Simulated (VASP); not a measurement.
## InP: single point with PBEsol

Crystal: InP.

```
In P
1.0
     0.00000    2.93908    2.93908
     2.93908    0.00000    2.93908
     2.93908    2.93908    0.00000
In P
1 1
Direct
  0.00000 0.00000 0.00000
  0.25000 0.25000 0.25000
```

| Property | Result |
| --- | --- |
| Program | VASP 6.6.1 |
| Task | single point |
| Functional | PBEsol |
| Potentials or basis | VASP PAW PBE potentials, release 64 (In_d, P) |
| Cutoff | 500 eV |
| k mesh | 8 × 8 × 8 |
| Occupations | gaussian, width 0.01 eV |
| Spin | no spin polarisation |
| Dipole correction | no |
| Further INCAR settings | ALGO = Normal; EDIFF = 1e-06; NBANDS = 16 |

```json
{"Pressure": "0.0 GPa", "Band gap on the k mesh": "0.57 eV"}
```

Levels at points of the mesh, in eV from the valence-band top:
| k point | band 7 | band 8 | band 9 | band 10 | band 11 | band 12 |
| --- | --- | --- | --- | --- | --- | --- |
| (0.00, 0.00, 0.00) | 0.00 | 0.00 | 0.00 | 0.57 | 4.02 | 4.02 |
| (0.50, 0.00, 0.00) | -5.75 | -0.97 | -0.97 | 1.38 | 4.74 | 4.74 |
| (0.50, 0.50, 0.00) | -5.78 | -2.32 | -2.32 | 1.65 | 2.17 | 9.04 |

Run time: 20 s on 1 thread of Intel(R) Xeon(R) Platinum 8259CL CPU @ 2.50GHz (Skylake/Cascade Lake) (shared host), peak memory 0.17 GiB.

Caveat: the PAW data sets were made with another functional, which shifts forces and pressure a little; spin-orbit coupling is left out, which moves the levels of the heavy elements.
